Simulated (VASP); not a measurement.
Set up this calculation in VASP 6.6.1, as the native input.

* Task: single point
* Functional: PBE
* Potentials or basis: VASP PAW PBE potentials, release 64 (Zn, Cd, S, O)
* Cutoff: 520 eV
* k mesh: 6 × 6 × 2
* Occupations: gaussian, width 0.1 eV
* Spin: no spin polarisation
* Dipole correction: no
* Further INCAR settings: ALGO = Normal; EDIFF = 1e-07; NBANDS = 39

The structure of ZnCd3SO lies in POSCAR:

```
ZnCd3SO
1.0
    4.2192250900      0.0000000000      0.0000000000
   -2.1096125500      3.6539561200      0.0000000000
    0.0000000000      0.0000000000      7.5491275100
Zn Cd S O
1 3 1 1
Direct
    0.0000000000      0.0000000000      0.8620499800
    0.0000000000      0.0000000000      0.1289185400
    0.3333333300      0.6666666700      0.2697227100
    0.6666666700      0.3333333300      0.2697227100
    0.0000000000      0.0000000000      0.5550737900
    0.0000000000      0.0000000000      0.3239389700
```

The cell was generated, and may not be a known phase.

These files were run (other wordings do the same):

INCAR

```
SYSTEM = ZnCd3SO
PREC = Accurate ; ENCUT = 520
EDIFF = 1E-7 ; ISMEAR = 0
SIGMA = 0.1 ; LREAL = .False.
LASPH = .True. ; NELM = 100
ALGO = Normal ; ISIF = 2
LWAVE = .False. ; LCHARG = .False.
GGA = PE ; NBANDS = 39
```

KPOINTS

```
Automatic mesh
0
Gamma
  6 6 2
  0 0 0
```

Potentials or basis: VASP PAW PBE potentials, release 64 (Zn, Cd, S, O).

The run is started by

```bash
$ cat potpaw_PBE.64/Zn/POTCAR potpaw_PBE.64/Cd/POTCAR potpaw_PBE.64/S/POTCAR potpaw_PBE.64/O/POTCAR > POTCAR
$ mpirun -np 1 vasp_std > vasp.out
```

It gave:

```
Pressure               : 69.8 GPa
Largest force          : 40.973 eV/Å
Band gap on the k mesh : zero (bands 30 and 31 overlap by 1.54 eV)
```

Caveat: the k points lie up to 0.42 Å⁻¹ apart, too coarse for converged energies and pressures of a metal; forces of over 1 eV/Å act on the atoms, so gaps and moduli don't describe the material at rest.

Wall time 57 s on 1 thread of Intel(R) Xeon(R) 6975P-C (Granite Rapids), with other jobs on the host, peak memory 0.25 GiB.
